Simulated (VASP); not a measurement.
# Ni (Fm-3m) in VASP: a series of runs

Runs on Ni. Level: PBE. Tasks: single point.

Program: VASP 6.6.1. These are calculated values, not measurements. Logs are shortened: lines on timing, memory, paths and dates and some standing lists are left out, and cuts for length are marked.

## (1) The cell of the first run

It takes space group Fm-3m (No. 225, cubic). Conventional cell: a = 3.535 Å, b = 3.535 Å, c = 3.535 Å, α = 90.00°, β = 90.00°, γ = 90.00°. Within 3.3 Å of Ni (site symmetry m-3m) lie 12 Ni at 2.50 Å.

## (2) Single point, PBE

Contents of INCAR:

```
PREC     = Accurate       # precision mode
ENCUT    = 520            # plane-wave cutoff, eV
EDIFF    = 1E-6           # SCF threshold, eV
ISMEAR   = -1             # smearing method
SIGMA    = 0.05           # smearing width, eV
LREAL    = False          # projectors in reciprocal space
LASPH    = True           # aspherical terms in the spheres
NELM     = 80             # most SCF steps
ALGO     = Normal         # electronic algorithm
ISIF     = 2              # what is computed and relaxed
LWAVE    = False          # write WAVECAR
LCHARG   = False          # write CHGCAR
GGA      = PE             # functional
NBANDS   = 17             # bands
```

Contents of KPOINTS:

```
regular mesh
0
Gamma
  6 12 12
```

Contents of POSCAR:

```
Ni
1.0
    0.0000000000      3.5347000000      3.5347000000
    1.7673500000      0.0000000000      1.7673500000
    1.7673500000      1.7673500000      0.0000000000
Ni
2
Direct
    0.0000000000      0.0000000000      0.0000000000
    0.5000000000      0.0000000000      0.0000000000
```

Potentials or basis: VASP PAW PBE potentials, release 64 (Ni).

Launch:

```bash
$ cat potpaw_PBE.64/Ni/POTCAR > POTCAR
$ mpirun -np 1 vasp_std > vasp.out
```

OUTCAR:

```text
PREC = Accurate
   ENCUT = 520
   EDIFF = 1E-6
   ISMEAR = -1
   LREAL = False
   LASPH = True
   NELM = 80
   ISIF = 2
   GGA = PE

 ion  position               nearest neighbor table
   1  0.000  0.000  0.000-   2 2.50   2 2.50   2 2.50   2 2.50   2 2.50   2 2.50
   2  0.500  0.000  0.000-   1 2.50   1 2.50   1 2.50   1 2.50   1 2.50   1 2.50

  LATTYP: Found a trigonal (rhomboedric) cell.
 ALAT       =     4.3291056969
 COS(alpha) =     0.8333333333

  Lattice vectors:

 A1 = (   1.7673500000,  -1.7673500000,  -3.5347000000)
 A2 = (   3.5347000000,  -1.7673500000,  -1.7673500000)
 A3 = (   1.7673500000,  -3.5347000000,  -1.7673500000)

Analysis of symmetry for initial positions (statically):
=====================================================================
 Subroutine PRICEL returns following result:

  LATTYP: Found a face centered cubic cell.
 ALAT       =     3.5347000000

  Lattice vectors:

 A1 = (   0.0000000000,   1.7673500000,   1.7673500000)
 A2 = (   1.7673500000,   0.0000000000,   1.7673500000)
 A3 = (   1.7673500000,   1.7673500000,   0.0000000000)

   2 primitive cells build up your supercell.

 Routine SETGRP: Setting up the symmetry group for a
 trigonal (rhombohedral) supercell.

 Subroutine GETGRP returns: Found 12 space group operations
 (whereof 12 operations were pure point group operations)
 out of a pool of 12 trial point group operations.

The static configuration has the point symmetry D_3d.

Analysis of symmetry for dynamics (positions and initial velocities):
=====================================================================
 Subroutine PRICEL returns following result:

  LATTYP: Found a face centered cubic cell.
 ALAT       =     3.5347000000

  Lattice vectors:

 A1 = (   0.0000000000,   1.7673500000,   1.7673500000)
 A2 = (   1.7673500000,   0.0000000000,   1.7673500000)
 A3 = (   1.7673500000,   1.7673500000,   0.0000000000)

   2 primitive cells build up your supercell.

 Routine SETGRP: Setting up the symmetry group for a
 trigonal (rhombohedral) supercell.

 Subroutine GETGRP returns: Found 12 space group operations
 (whereof 12 operations were pure point group operations)
 out of a pool of 12 trial point group operations.

The dynamic configuration has the point symmetry D_3d.

 Subroutine INISYM returns: Found 12 space group operations
 (whereof 12 operations are pure point group operations),
 and found     2 'primitive' translations

----------------------------------------------------------------------------------------

                                     Primitive cell

  volume of cell :      11.0407

  direct lattice vectors                    reciprocal lattice vectors
     0.000000000  1.767350000  1.767350000    -0.282909441  0.282909441  0.282909441
     1.767350000  0.000000000  1.767350000     0.282909441 -0.282909441  0.282909441
     1.767350000  1.767350000  0.000000000     0.282909441  0.282909441 -0.282909441

  length of vectors
     2.499410339  2.499410339  2.499410339     0.490013525  0.490013525  0.490013525

  position of ions in fractional coordinates (direct lattice)
     0.000000000  0.000000000  0.000000000

  ion indices of the primitive-cell ions
   primitive index   ion index
                 1           1

----------------------------------------------------------------------------------------

 KPOINTS: regular mesh

Automatic generation of k-mesh.
 Grid dimensions read from file:
 generate k-points for:    6   12   12

 Generating k-lattice:

  Cartesian coordinates                     Fractional coordinates (reciprocal lattice)
    -0.023575787  0.023575787  0.023575787     0.166666667  0.000000000  0.000000000
     0.023575787 -0.023575787  0.023575787     0.000000000  0.083333333  0.000000000
     0.023575787  0.023575787 -0.023575787     0.000000000  0.000000000  0.083333333

  Length of vectors
     0.040834460  0.040834460  0.040834460

  Shift w.r.t. Gamma in fractional coordinates (k-lattice)
     0.000000000  0.000000000  0.000000000

 -----------------------------------------------------------------------------
|                                                                             |
|           W    W    AA    RRRRR   N    N  II  N    N   GGGG   !!!           |
|           W    W   A  A   R    R  NN   N  II  NN   N  G    G  !!!           |
|           W    W  A    A  R    R  N N  N  II  N N  N  G       !!!           |
|           W WW W  AAAAAA  RRRRR   N  N N  II  N  N N  G  GGG   !            |
|           WW  WW  A    A  R   R   N   NN  II  N   NN  G    G                |
|           W    W  A    A  R    R  N    N  II  N    N   GGGG   !!!           |
|                                                                             |
|     Your reciprocal lattice and k-lattice belong to different lattice       |
|     classes:                                                                |
|                                                                             |
|        The reciprocal lattice is rhombohedral (trigonal),                   |
|        whereas your k-lattice is body-centered cubic.                       |
|                                                                             |
|     Results are often still useful ...                                      |
|                                                                             |
 -----------------------------------------------------------------------------

 Subroutine IBZKPT returns following result:
 ===========================================

 Found     98 irreducible k-points:

 Following reciprocal coordinates:
            Coordinates               Weight
  0.000000  0.000000  0.000000      1.000000
  0.166667  0.000000  0.000000      2.000000
  0.333333  0.000000  0.000000      2.000000
  0.500000  0.000000  0.000000      1.000000
  0.000000  0.083333  0.000000      6.000000
  0.166667  0.083333  0.000000      6.000000
[... 16 lines left out ...]
  0.000000  0.333333  0.000000      6.000000
  0.166667  0.333333  0.000000      6.000000
 [... further k-points ...]
   k-points           NKPTS =     98   k-points in BZ     NKDIM =     98   number of bands    NBANDS=     17
   number of dos      NEDOS =    301   number of ions     NIONS =      2
   total plane-waves  NPLWV =  16000
   dimension x,y,z NGX =    40 NGY =   20 NGZ =   20
   dimension x,y,z NGXF=    80 NGYF=   40 NGZF=   40
   ions per type =               2
   NGX,Y,Z   is equivalent  to a cutoff of  13.30, 13.30, 13.30 a.u.
   NGXF,Y,Z  is equivalent  to a cutoff of  26.61, 26.61, 26.61 a.u.
 SYSTEM =  unknown system
   PREC   = accura    normal or accurate (medium, high low for compatibility)
   ISTART =      0    job   : 0-new  1-cont  2-samecut
   ICHARG =      2    charge: 1-file 2-atom 10-const
   ISPIN  =      1    spin polarized calculation?
   LNONCOLLINEAR =      F non collinear calculations
   LSORBIT =      F    spin-orbit coupling
   LASPH  =      T    aspherical Exc in radial PAW
   ENCUT  =  520.0 eV  38.22 Ry    6.18 a.u.   9.29  4.65  4.65*2*pi/ulx,y,z
   NELM   =     80;   NELMIN=  2; NELMDL= -5     # of ELM steps
   EDIFF  = 0.1E-05   stopping-criterion for ELM
   LREAL  =      F    real-space projection
   EDIFFG = 0.1E-04   stopping-criterion for IOM
   NSW    =      0    number of steps for IOM
   IBRION =     -1    ionic relax: 0-MD 1-quasi-New 2-CG
   NFREE  =      0    steps in history (QN), initial steepest desc. (CG)
   ISIF   =      2    stress and relaxation
   ISYM   =      2    0-nonsym 1-usesym 2-fastsym
   POTIM  = 0.5000    time-step for ionic-motion
   TEBEG  =    0.0;   TEEND  =   0.0 temperature during run
   PSTRESS=    0.0 pullay stress
   NELECT =      20.0000    total number of electrons
   NUPDOWN=      -1.0000    fix difference up-down
   EMIN   =  10.00;   EMAX   =-10.00  energy-range for DOS
   EFERMI =   0.00;   METHOD = LEGACY
   ISMEAR =    -1;   SIGMA  =   0.05  broadening in eV -4-tet -1-fermi 0-gaus
   EFERMI_NEDOS =   21; number of points for ismear=-14 and -15
   IALGO  =     38    algorithm
   IMIX   =      4    mixing-type and parameters
     AMIX     =   0.40;   BMIX     =  1.00
     AMIX_MAG =   1.60;   BMIX_MAG =  1.00
  volume/ion in A,a.u.               =      11.04        74.51
  Fermi-wavevector in a.u.,A,eV,Ry     =   1.583953  2.993237 34.135750  2.508907
  Thomas-Fermi vector in A             =   2.683645
   LORBIT       =      0    0 simple, 1 ext, 2 COOP (PROOUT), +10 PAW based schemes
   GGA     = PE    functional components
   LHFCALC =     F    Hartree Fock is set to
   AEXX    =    0.0000 exact exchange contribution
   IVDW    =     0    specifies the selected vdW correction
   LEPSILON=     F    determine dielectric tensor
   LRPA    =     F    only Hartree local field effects (RPA)
 non-spin polarized calculation
  energy-cutoff  :      520.00
  volume of cell :       22.08
 maximum number of plane-waves:       609
 NGX is ok and might be reduce to    40
   NGX = 19   NGY =  9   NGZ =  9

 number of electron      20.0000020 magnetization

 Free energy of the ion-electron system (eV)
  ---------------------------------------------------
  ext. energy  EPLUGINS =         0.00000000
  ---------------------------------------------------
  free energy    TOTEN  =       -10.86152463 eV

  energy without entropy =      -10.80545122  energy(sigma->0) =      -10.83348792

 E-fermi :   8.9730     XC(G=0): -13.1674

 val. band max:        8.9700950964   @ k =   0.0000   0.0833   0.0000
 cond. band min:       8.9885676718   @ k =   0.3333   0.5000   0.0000
 fundamental gap:      0.0184725754
 Fermi energy:         8.9729651769

 k-point     1 :       0.0000    0.0000    0.0000
  band No.  band energies     occupation
      1       0.2436      2.00000
      2       4.6467      2.00000
      3       7.1257      2.00000
      4       7.1257      2.00000
      5       7.1702      2.00000
      6       7.1702      2.00000
[... 9 lines left out ...]
     16      33.6335      0.00000
     17      33.6335      0.00000

 k-point     2 :       0.1667    0.0000    0.0000
  band No.  band energies     occupation
      1       0.5117      2.00000
      2       4.4763      2.00000
      3       7.0991      2.00000
      4       7.1672      2.00000
      5       7.1672      2.00000
      6       7.2286      2.00000
[... 9 lines left out ...]
     16      33.7015      0.00000
     17      33.7016      0.00000
[... 421 lines left out ...]
 k-point    24 :       0.1667    0.3333    0.0000
  band No.  band energies     occupation
      1       3.5330      2.00000
      2       5.5145      2.00000
      3       5.8267      2.00000
      4       6.7165      2.00000
      5       7.2448      2.00000
      6       7.3813      2.00000
[... 9 lines left out ...]
     16      26.2949      0.00000
     17      30.5701      0.00000

 [... further k-points ...]
[... 5 lines left out ...]
  --------------------------------------------------------------------------------------
  -------------------------------------------------------------------------------------
  Total       -0.5245544     -0.5245544     -0.5245544      0.0000140     -0.0000140      0.0000140
  in kB      -38.0604096    -38.0604096    -38.0604096      0.0010179     -0.0010179      0.0010179
  external PRESSURE =     -38.0604096 kB  Pullay stress =       0.0000000 kB

 VOLUME and BASIS-vectors are now :
 -----------------------------------------------------------------------------
  energy-cutoff  :      520.00
  volume of cell :       22.08
      direct lattice vectors                 reciprocal lattice vectors
     0.000000000  3.534700000  3.534700000    -0.141454720  0.141454720  0.141454720
     1.767350000  0.000000000  1.767350000     0.282909441 -0.282909441  0.282909441
     1.767350000  1.767350000  0.000000000     0.282909441  0.282909441 -0.282909441

 POSITION                                       TOTAL-FORCE (eV/Angst)
 -----------------------------------------------------------------------------------
      0.00000      0.00000      0.00000         0.000000      0.000000     -0.000000
      0.00000      1.76735      1.76735        -0.000000     -0.000000      0.000000
 -----------------------------------------------------------------------------------
    total drift:                               -0.000000     -0.000000     -0.000000

  FREE ENERGIE OF THE ION-ELECTRON SYSTEM (eV)
  ---------------------------------------------------
  free  energy   TOTEN  =       -10.8615246267 eV

  energy  without entropy=      -10.8054512231  energy(sigma->0) =      -10.83348792
```

Run time: 12 s. Hardware: 1 thread of Intel Xeon 6975P-C (Granite Rapids), shared host; peak memory 0.16 GiB.

What came out:

| Quantity | Value |
| --- | --- |
| Free energy | -10.8615 eV |
| Pressure | -3.8 GPa |
| Band gap on the k mesh | zero (band 10 reaches 9.14 eV, above the bottom of band 11 at 8.34 eV) |

Levels at points of the mesh, in eV from the Fermi level:
```csv
k point,band 7,band 8,band 9,band 10,band 11,band 12,band 13,band 14
"(0.00, 0.00, 0.00)",-1.80,-0.73,-0.73,-0.10,-0.01,-0.01,5.97,22.22
"(0.50, 0.00, 0.00)",-1.60,-1.60,-0.64,-0.64,-0.64,-0.64,14.54,14.54
"(0.00, 0.50, 0.00)",-0.02,-0.01,-0.01,0.17,0.17,2.62,5.97,9.41
"(0.50, 0.50, 0.00)",-0.99,-0.99,0.04,0.04,2.59,2.59,8.66,8.66
```

Caveat: the run has no spin polarisation. Spin polarisation is off, so any magnetic state and its effect on volume and gap are missing.

## (3) Single point, PBE, collinear spin, ferromagnetic start

Contents of INCAR:

```
SYSTEM = Ni
PREC = Accurate
ENCUT = 520
EDIFF = 1E-7
ISMEAR = -1
SIGMA = 0.05
LREAL = .FALSE.
LASPH = .TRUE.
NELM = 150
ALGO = Normal
ISIF = 2
LWAVE = .FALSE.
LCHARG = .FALSE.
ISPIN = 2
MAGMOM = 2 2
LORBIT = 11
LMAXMIX = 4
GGA = PE
NBANDS = 21
```

Contents of KPOINTS:

```
regular mesh
0
G
  6 12 12
  0 0 0
```

POSCAR is that of step 2.

Potentials or basis: VASP PAW PBE potentials, release 64 (Ni).

Launch:

```bash
$ cat potpaw_PBE.64/Ni/POTCAR > POTCAR
$ mpirun -np 1 vasp_std > vasp.out
```

It took 36 s on 1 thread of Intel Xeon 6975P-C (Granite Rapids), shared host; peak memory 0.19 GiB.

Results (log left out):

| Quantity | Value |
| --- | --- |
| Free energy | -10.9511 eV |
| Pressure | -2.3 GPa |
| Net moment | 1.36 μB per cell |
| Site moments | Ni +0.69 μB |
| Valence electrons inside the program's atomic spheres | Ni 9.28 |

Levels at points of the mesh, in eV from the Fermi level:
Spin up:
```tsv
k point	band 9	band 10	band 11	band 12	band 13	band 14
(0.00, 0.00, 0.00)	-1.28	-0.64	-0.64	-0.26	5.54	22.11
(0.50, 0.00, 0.00)	-1.21	-1.21	-1.21	-1.21	14.27	14.27
(0.00, 0.50, 0.00)	-0.52	-0.52	-0.26	2.44	5.54	9.08
(0.50, 0.50, 0.00)	-0.60	-0.60	2.19	2.19	8.35	8.35
```
Spin down:
| k point | band 7 | band 8 | band 9 | band 10 | band 11 | band 12 |
| --- | --- | --- | --- | --- | --- | --- |
| (0.00, 0.00, 0.00) | -1.62 | -0.64 | -0.64 | -0.32 | 0.17 | 0.17 |
| (0.50, 0.00, 0.00) | -1.46 | -1.46 | -0.51 | -0.51 | -0.51 | -0.51 |
| (0.00, 0.50, 0.00) | 0.08 | 0.17 | 0.17 | 0.41 | 0.41 | 2.40 |
| (0.50, 0.50, 0.00) | -0.87 | -0.87 | 0.23 | 0.23 | 2.58 | 2.58 |
